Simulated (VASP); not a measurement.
Wanted: the native input for a VASP 6.6.1 run.

```yaml
Task: single point
Functional: PBE
Potentials_or_basis: VASP PAW PBE potentials, release 64 (Ti_sv, W_sv, N_h)
Cutoff: 1330 eV
k_mesh: 8 × 4 × 4
Occupations: gaussian, width 0.2 eV
Spin: no spin polarisation
Dipole_correction: no
Further_INCAR_settings: ALGO = Normal; EDIFF = 1e-06; NBANDS = 46
```

The structure of TiWN2 lies in POSCAR:

```
TiWN2
1.0
    2.8689499000      0.0000000000      0.0000000000
    0.0000000001      4.9691669911      0.0000000000
    0.0000000000      0.0000000000      5.6229639453
Ti W N
2 2 4
Direct
    0.0000000000      0.3333333333      0.5000000000
    0.5000000000      0.8333333333      0.5000000000
    0.0000000000      0.3333333333      0.0000000000
    0.5000000000      0.8333333333      0.0000000000
    0.5000000000      0.5000000000      0.7582345735
    0.0000000000      0.0000000000      0.7582345735
    0.5000000000      0.5000000000      0.2417654265
    0.0000000000      0.0000000000      0.2417654265
```

The input as run:

INCAR

```
SYSTEM = TiWN2
PREC = Accurate
ENCUT = 1330
EDIFF = 1E-6
ISMEAR = 0
SIGMA = 0.2
LREAL = .FALSE.
LASPH = .TRUE.
NELM = 120
ALGO = Normal
ISIF = 2
LWAVE = .FALSE.
LCHARG = .TRUE.
GGA = PE
LELF = .TRUE.
LVHAR = .TRUE.
NBANDS = 46
GGA_COMPAT = .FALSE.
```

KPOINTS

```
Automatic mesh
0
G
  8 4 4
  0 0 0
```

Potentials or basis: VASP PAW PBE potentials, release 64 (Ti_sv, W_sv, N_h).

The run is started by

```bash
$ cat potpaw_PBE.64/Ti_sv/POTCAR potpaw_PBE.64/W_sv/POTCAR potpaw_PBE.64/N_h/POTCAR > POTCAR
$ mpirun -np 1 vasp_std > vasp.out
```

It gave:

```yaml
Pressure: 1.1 GPa
Largest_force: 0.073 eV/Å
Band_gap_on_the_k_mesh: zero (bands 36 and 37 overlap by 0.66 eV)
```

Caveat: spin-orbit coupling is left out, which moves the levels of the heavy elements.

Run time: 7.6 min on 1 thread of Intel(R) Xeon(R) Platinum 8488C (Sapphire Rapids), with other jobs on the host, peak memory 0.77 GiB.
